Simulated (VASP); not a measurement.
# NaYbF3 (Pm-3m) in VASP: further runs

The runs below take NaYbF3 through single point, relaxation of cell and atoms, with PBE.

Everything below comes from runs of VASP 6.6.1. Logs are shortened: lines on timing, memory, paths and dates and some standing lists are left out, and cuts for length are marked.

### Step 1. The cell of the first run

Symmetry: Pm-3m, No. 221, cubic system. Conventional cell: a = 4.117 Å, b = 4.117 Å, c = 4.117 Å, α = 90.00°, β = 90.00°, γ = 90.00°. Within 2.7 Å of Na (site symmetry m-3m) lie 6 F at 2.06 Å. Within 3.8 Å of Yb (site symmetry m-3m) lie 12 F at 2.91 Å and 8 Na at 3.57 Å. F (site symmetry 4/mmm) has 2 Na at 2.06 Å within 2.7 Å.

The cell was generated, and may not be a known phase.

### Step 2. Single point, PBE

INCAR

```
SYSTEM = NaYbF3
  ALGO = Normal
  EDIFF = 1E-6
  ENCUT = 520
  GGA = PE
  ISIF = 2
  ISMEAR = 0
  LASPH = .True.
  LCHARG = .False.
  LREAL = .False.
  LWAVE = .False.
  NBANDS = 34
  NELM = 100
  PREC = Accurate
  SIGMA = 0.1
```

KPOINTS

```
k-points
0
Gamma
  10 10 10
  0 0 0
```

POSCAR

```
NaYbF3
1.0
    4.1172869850      0.0000000000      0.0000000000
    0.0000000000      4.1172869850      0.0000000000
    0.0000000000      0.0000000000      4.1172869850
Na Yb F
1 1 3
Direct
    0.5000000000      0.5000000000      0.5000000000
    0.0000000000      0.0000000000      0.0000000000
    0.0000000000      0.5000000000      0.5000000000
    0.5000000000      0.0000000000      0.5000000000
    0.5000000000      0.5000000000      0.0000000000
```

Potentials or basis: VASP PAW PBE potentials, release 64 (Na_pv, Yb, F).

Command:

```console
cat potpaw_PBE.64/Na_pv/POTCAR potpaw_PBE.64/Yb/POTCAR potpaw_PBE.64/F/POTCAR > POTCAR
mpirun -np 1 vasp_std > vasp.out
```

OUTCAR:

```text
SYSTEM = NaYbF3
   EDIFF = 1E-6
   ENCUT = 520
   GGA = PE
   ISIF = 2
   ISMEAR = 0
   LASPH = .True.
   LREAL = .False.
   NELM = 100
   PREC = Accurate

 ion  position               nearest neighbor table
   1  0.500  0.500  0.500-   3 2.06   4 2.06   5 2.06   5 2.06   4 2.06   3 2.06
   2  0.000  0.000  0.000-
   3  0.000  0.500  0.500-   1 2.06   1 2.06
   4  0.500  0.000  0.500-   1 2.06   1 2.06
   5  0.500  0.500  0.000-   1 2.06   1 2.06

  LATTYP: Found a simple cubic cell.
 ALAT       =     4.1172869850

  Lattice vectors:

 A1 = (   4.1172869850,   0.0000000000,   0.0000000000)
 A2 = (   0.0000000000,   4.1172869850,   0.0000000000)
 A3 = (   0.0000000000,   0.0000000000,   4.1172869850)

Analysis of symmetry for initial positions (statically):
=====================================================================
 Subroutine PRICEL returns:
 Original cell was already a primitive cell.

 Routine SETGRP: Setting up the symmetry group for a
 simple cubic supercell.

 Subroutine GETGRP returns: Found 48 space group operations
 (whereof 48 operations were pure point group operations)
 out of a pool of 48 trial point group operations.

The static configuration has the point symmetry O_h .

Analysis of symmetry for dynamics (positions and initial velocities):
=====================================================================
 Subroutine PRICEL returns:
 Original cell was already a primitive cell.

 Routine SETGRP: Setting up the symmetry group for a
 simple cubic supercell.

 Subroutine GETGRP returns: Found 48 space group operations
 (whereof 48 operations were pure point group operations)
 out of a pool of 48 trial point group operations.

The dynamic configuration has the point symmetry O_h .

 Subroutine INISYM returns: Found 48 space group operations
 (whereof 48 operations are pure point group operations),
 and found     1 'primitive' translations

----------------------------------------------------------------------------------------

                                     Primitive cell

  volume of cell :      69.7965
[... 90 lines left out ...]
   LNONCOLLINEAR =      F non collinear calculations
   LSORBIT =      F    spin-orbit coupling
   LASPH  =      T    aspherical Exc in radial PAW
   ENCUT  =  520.0 eV  38.22 Ry    6.18 a.u.   7.66  7.66  7.66*2*pi/ulx,y,z
   NELM   =    100;   NELMIN=  2; NELMDL= -5     # of ELM steps
   EDIFF  = 0.1E-05   stopping-criterion for ELM
   LREAL  =      F    real-space projection
   EDIFFG = 0.1E-04   stopping-criterion for IOM
   NSW    =      0    number of steps for IOM
   IBRION =     -1    ionic relax: 0-MD 1-quasi-New 2-CG
   NFREE  =      0    steps in history (QN), initial steepest desc. (CG)
   ISIF   =      2    stress and relaxation
   ISYM   =      2    0-nonsym 1-usesym 2-fastsym
   POTIM  = 0.5000    time-step for ionic-motion
   TEBEG  =    0.0;   TEEND  =   0.0 temperature during run
   PSTRESS=    0.0 pullay stress
   NELECT =      52.0000    total number of electrons
   NUPDOWN=      -1.0000    fix difference up-down
   EMIN   =  10.00;   EMAX   =-10.00  energy-range for DOS
   EFERMI =   0.00;   METHOD = LEGACY
   ISMEAR =     0;   SIGMA  =   0.10  broadening in eV -4-tet -1-fermi 0-gaus
   EFERMI_NEDOS =   21; number of points for ismear=-14 and -15
   IALGO  =     38    algorithm
   IMIX   =      4    mixing-type and parameters
     AMIX     =   0.40;   BMIX     =  1.00
     AMIX_MAG =   1.60;   BMIX_MAG =  1.00
  volume/ion in A,a.u.               =      13.96        94.20
  Fermi-wavevector in a.u.,A,eV,Ry     =   1.484106  2.804553 29.967777  2.202569
  Thomas-Fermi vector in A             =   2.597684
   LORBIT       =      0    0 simple, 1 ext, 2 COOP (PROOUT), +10 PAW based schemes
   GGA     = PE    functional components
   LHFCALC =     F    Hartree Fock is set to
   AEXX    =    0.0000 exact exchange contribution
   IVDW    =     0    specifies the selected vdW correction
   LEPSILON=     F    determine dielectric tensor
   LRPA    =     F    only Hartree local field effects (RPA)
 non-spin polarized calculation
 Gauss-broadening in eV      SIGMA  =   0.10
  energy-cutoff  :      520.00
  volume of cell :       69.80
 maximum number of plane-waves:      1924
 NGX is ok and might be reduce to    32

 number of electron      52.0000029 magnetization

 Free energy of the ion-electron system (eV)
  ---------------------------------------------------
  ext. energy  EPLUGINS =         0.00000000
  ---------------------------------------------------
  free energy    TOTEN  =       -24.60418498 eV

  energy without entropy =      -24.59604980  energy(sigma->0) =      -24.60011739

 E-fermi :   3.1674     XC(G=0):  -9.9196

 val. band max:        3.0984071612   @ k =   0.1000   0.1000   0.0000
 cond. band min:       3.2695727771   @ k =   0.1000   0.1000   0.1000
 fundamental gap:      0.1711656158
 Fermi energy:         3.1673522868

 k-point     1 :       0.0000    0.0000    0.0000
  band No.  band energies     occupation
      1     -49.1457      2.00000
      2     -21.6028      2.00000
      3     -21.6028      2.00000
      4     -21.6028      2.00000
      5     -21.3232      2.00000
      6     -20.8264      2.00000
[... 877 lines left out ...]
     33      10.7185      0.00000
     34      12.9107      0.00000

 [... further k-points ...]

------------------------ aborting loop because EDIFF is reached ----------------------------------------

  FORCE on cell =-STRESS in cart. coord.  units (eV):
  Direction    XX          YY          ZZ          XY          YZ          ZX
  --------------------------------------------------------------------------------------
  -------------------------------------------------------------------------------------
  Total        0.1861442      0.1861442      0.1861442      0.0000000      0.0000000     -0.0000000
  in kB        4.2729387      4.2729387      4.2729387      0.0000000      0.0000000     -0.0000000
  external PRESSURE =       4.2729387 kB  Pullay stress =       0.0000000 kB

 VOLUME and BASIS-vectors are now :
 -----------------------------------------------------------------------------
  energy-cutoff  :      520.00
  volume of cell :       69.80
      direct lattice vectors                 reciprocal lattice vectors
     4.117286985  0.000000000  0.000000000     0.242878382  0.000000000  0.000000000
     0.000000000  4.117286985  0.000000000     0.000000000  0.242878382  0.000000000
     0.000000000  0.000000000  4.117286985     0.000000000  0.000000000  0.242878382

 POSITION                                       TOTAL-FORCE (eV/Angst)
 -----------------------------------------------------------------------------------
      2.05864      2.05864      2.05864         0.000000      0.000000      0.000000
      0.00000      0.00000      0.00000         0.000000      0.000000      0.000000
      0.00000      2.05864      2.05864         0.000000      0.000000      0.000000
      2.05864      0.00000      2.05864         0.000000      0.000000      0.000000
      2.05864      2.05864      0.00000         0.000000      0.000000      0.000000
 -----------------------------------------------------------------------------------
    total drift:                                0.000000     -0.000000     -0.000000

  FREE ENERGIE OF THE ION-ELECTRON SYSTEM (eV)
  ---------------------------------------------------
  free  energy   TOTEN  =       -24.6041849788 eV

  energy  without entropy=      -24.5960497966  energy(sigma->0) =      -24.60011739
```

stdout:

```text
POSCAR found type information on POSCAR NaYbF
 POSCAR found :  3 types and       5 ions
 scaLAPACK will be used
 LDA part: xc-table for (Slater+PW92), standard interpolation
 POSCAR, INCAR and KPOINTS ok, starting setup
 FFT: planning ... GRIDC
 FFT: planning ... GRID_SOFT
 FFT: planning ... GRID
 WAVECAR not read
 entering main loop
```

Run time: 2 min. Hardware: 1 thread of Intel Xeon 6975P-C (Granite Rapids), shared host; peak memory 0.27 GiB.

Results:

| Quantity | Value |
| --- | --- |
| Free energy | -24.6042 eV |
| Pressure | 0.4 GPa |
| Band gap on the k mesh | zero (filled and empty bands touch) |

Caveat: spin-orbit coupling is left out, which moves the levels of the heavy elements. With open d or f shells a metallic result of PBE can be an artefact of self-interaction; +U or a hybrid may open a gap.

### Step 3. Relaxation of cell and atoms, PBE

This run uses another cell than the first one, of 13.48 Å³/atom.

INCAR

```
PREC = Accurate
ENCUT = 600
EDIFF = 1E-6
ISMEAR = 0
SIGMA = 0.1
LREAL = F
LASPH = T
NELM = 100
ALGO = Normal
ISIF = 3
LWAVE = F
LCHARG = F
GGA = PE
IBRION = 2
NSW = 100
EDIFFG = -0.01
```

KPOINTS

```
Automatic mesh
0
Gamma
  10 10 10
```

POSCAR: that of step 2 with these lines changed.

```diff
@@ -2,5 +2,5 @@
 1.0
-    4.1172869850      0.0000000000      0.0000000000
-    0.0000000000      4.1172869850      0.0000000000
-    0.0000000000      0.0000000000      4.1172869850
+    4.0699289600      0.0000000000      0.0000000000
+    0.0000000000      4.0699289600      0.0000000000
+    0.0000000000      0.0000000000      4.0699289600
 Na Yb F
```

Potentials or basis: VASP PAW PBE potentials, release 64 (Na_pv, Yb, F).

Command:

```console
cat potpaw_PBE.64/Na_pv/POTCAR potpaw_PBE.64/Yb/POTCAR potpaw_PBE.64/F/POTCAR > POTCAR
mpirun -np 1 vasp_std > vasp.out
```

Wall time 7 min (1 thread of Intel Xeon 6975P-C (Granite Rapids), shared host); peak memory 0.32 GiB.

It converged, with:

```
Free energy                           : -24.6061 eV
Relaxed volume                        : 13.97 Å³/atom
Relaxed cell                          : a = 4.118 Å, b = 4.118 Å, c = 4.118 Å, α = 90.00°, β = 90.00°, γ = 90.00°
Space group after relaxing (to 0.1 Å) : Pm-3m (No. 221)
Energy gained by relaxing             : 3.3 meV/atom
Ionic steps                           : 4
Pressure after relaxing               : 0.0 GPa
Band gap on the k mesh                : zero (filled and empty bands touch)
```

The path:
| step | energy change (eV) | largest force (eV/Å) | pressure (GPa) | volume (Å³) |
| --- | --- | --- | --- | --- |
| 1 | 0.0000 | 0.0000 | 2.20 | 67.42 |
| 2 | -0.0158 | 0.0000 | 0.74 | 69.24 |
| 3 | -0.0163 | 0.0000 | -0.45 | 70.20 |
| 4 | -0.0167 | 0.0000 | 0.01 | 69.83 |

Final structure:
```yaml
crystal:
  lattice:
    - [4.11803, 0.00000, 0.00000]
    - [0.00000, 4.11803, 0.00000]
    - [0.00000, 0.00000, 4.11803]
  atoms:
    - { symbol: Na, position: [0.50000, 0.50000, 0.50000] }
    - { symbol: Yb, position: [0.00000, 0.00000, 0.00000] }
    - { symbol: F, position: [0.00000, 0.50000, 0.50000] }
    - { symbol: F, position: [0.50000, 0.00000, 0.50000] }
    - { symbol: F, position: [0.50000, 0.50000, 0.00000] }
```

Levels at points of the mesh, in eV from the Fermi level:
| k point | band 22 | band 23 | band 24 | band 25 | band 26 | band 27 | band 28 | band 29 | band 30 | band 31 |
| --- | --- | --- | --- | --- | --- | --- | --- | --- | --- | --- |
| (0.00, 0.00, 0.00) | -0.19 | -0.19 | -0.19 | -0.17 | -0.17 | -0.17 | 1.72 | 1.72 | 3.90 | 3.90 |
| (0.50, 0.00, 0.00) | -0.21 | -0.20 | -0.20 | -0.18 | -0.18 | 1.71 | 2.73 | 4.13 | 4.21 | 4.51 |
| (0.50, 0.50, 0.00) | -0.20 | -0.20 | -0.20 | -0.20 | -0.19 | 3.14 | 3.18 | 4.47 | 4.47 | 4.66 |
| (0.50, 0.50, 0.50) | -0.23 | -0.19 | -0.17 | -0.17 | -0.17 | 2.83 | 2.83 | 2.83 | 3.83 | 5.05 |

Caveat: spin-orbit coupling is left out, which moves the levels of the heavy elements. With open d or f shells a metallic result of PBE can be an artefact of self-interaction; +U or a hybrid may open a gap.

### Step 4. Single point, PBE

INCAR

```
PREC = Accurate ; ENCUT = 520
EDIFF = 1E-6 ; ISMEAR = 0
SIGMA = 0.1 ; LREAL = F
LASPH = T ; NELM = 100
ALGO = Normal ; ISIF = 2
LWAVE = F ; LCHARG = F
GGA = PE ; NBANDS = 34
```

KPOINTS is that of step 3.

POSCAR: that of step 3 with these lines changed.

```diff
@@ -2,5 +2,5 @@
 1.0
-    4.0699289600      0.0000000000      0.0000000000
-    0.0000000000      4.0699289600      0.0000000000
-    0.0000000000      0.0000000000      4.0699289600
+    4.1172869850      0.0000000000      0.0000000000
+    0.0000000000      4.1172869850      0.0000000000
+    0.0000000000      0.0000000000      4.1172869850
 Na Yb F
```

Command:

```console
cat potpaw_PBE.64/Na_pv/POTCAR potpaw_PBE.64/Yb/POTCAR potpaw_PBE.64/F/POTCAR > POTCAR
mpirun -np 1 vasp_std > vasp.out
```

Wall time 2.2 min (1 thread of Intel Xeon 6975P-C (Granite Rapids), shared host); peak memory 0.27 GiB.

Results (log left out):

```yaml
Free_energy: -24.6042 eV
Pressure: 0.4 GPa
Band_gap_on_the_k_mesh: zero (filled and empty bands touch)
```

Levels at points of the mesh, in eV from the Fermi level:
```csv
k point,band 22,band 23,band 24,band 25,band 26,band 27,band 28,band 29,band 30,band 31
"(0.00, 0.00, 0.00)",-0.19,-0.19,-0.19,-0.17,-0.17,-0.17,1.71,1.71,3.90,3.90
"(0.50, 0.00, 0.00)",-0.21,-0.20,-0.20,-0.18,-0.18,1.71,2.73,4.13,4.21,4.50
"(0.50, 0.50, 0.00)",-0.20,-0.20,-0.20,-0.20,-0.19,3.14,3.17,4.47,4.47,4.65
"(0.50, 0.50, 0.50)",-0.23,-0.19,-0.17,-0.17,-0.17,2.83,2.83,2.83,3.83,5.05
```

Caveat: spin-orbit coupling is left out, which moves the levels of the heavy elements. With open d or f shells a metallic result of PBE can be an artefact of self-interaction; +U or a hybrid may open a gap.

The gap in the log of VASP goes by the Fermi energy; the results here count the filled bands.